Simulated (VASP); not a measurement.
Wanted: the native input for a VASP 6.6.1 run.

| Item | Value |
| --- | --- |
| Task | single point |
| Functional | PBEsol |
| Potentials or basis | VASP PAW PBE potentials, release 64 (Hf_pv, O) |
| Cutoff | 600 eV |
| k mesh | 11 × 11 × 11 |
| Occupations | fermi-dirac, width 0.1 eV |
| Spin | no spin polarisation |
| Dipole correction | no |
| Further INCAR settings | ALGO = Normal; EDIFF = 1e-06; NBANDS = 18 |

The structure of HfO2 (fluorite type) lies in POSCAR:

```
HfO2
1.0
    0.0000000000      2.4702878550      2.4702878550
    2.4702878550      0.0000000000      2.4702878550
    2.4702878550      2.4702878550      0.0000000000
Hf O
1 2
Direct
    0.0000000000      0.0000000000      0.0000000000
    0.2500000000      0.2500000000      0.2500000000
    0.7500000000      0.7500000000      0.7500000000
```

These files were run (other wordings do the same):

INCAR

```
ALGO = Normal
EDIFF = 1E-6
ENCUT = 600
GGA = PS
GGA_COMPAT = F
ISIF = 2
ISMEAR = -1
LASPH = T
LCHARG = T
LELF = T
LREAL = F
LVHAR = T
LWAVE = F
NBANDS = 18
NELM = 120
PREC = Accurate
SIGMA = 0.1
```

KPOINTS

```
k-points
0
Gamma
  11 11 11
```

Potentials or basis: VASP PAW PBE potentials, release 64 (Hf_pv, O).

Run with:

```sh
$ cat potpaw_PBE.64/Hf_pv/POTCAR potpaw_PBE.64/O/POTCAR > POTCAR
$ mpirun -np 1 vasp_std > vasp.out
```

Results of the run:

The pressure is 14.2 GPa and the band gap on the k mesh is 3.96 eV (least direct gap 4.05 eV).

Caveat: the cell stands under pressure; the PAW data sets were made with another functional, which shifts forces and pressure a little; spin-orbit coupling is left out, which moves the levels of the heavy elements; an odd mesh through Γ misses points on the zone boundary, where band edges can lie.

It took 39 s on 1 thread of Intel Xeon 8481C (shared host), peak memory 0.18 GiB.
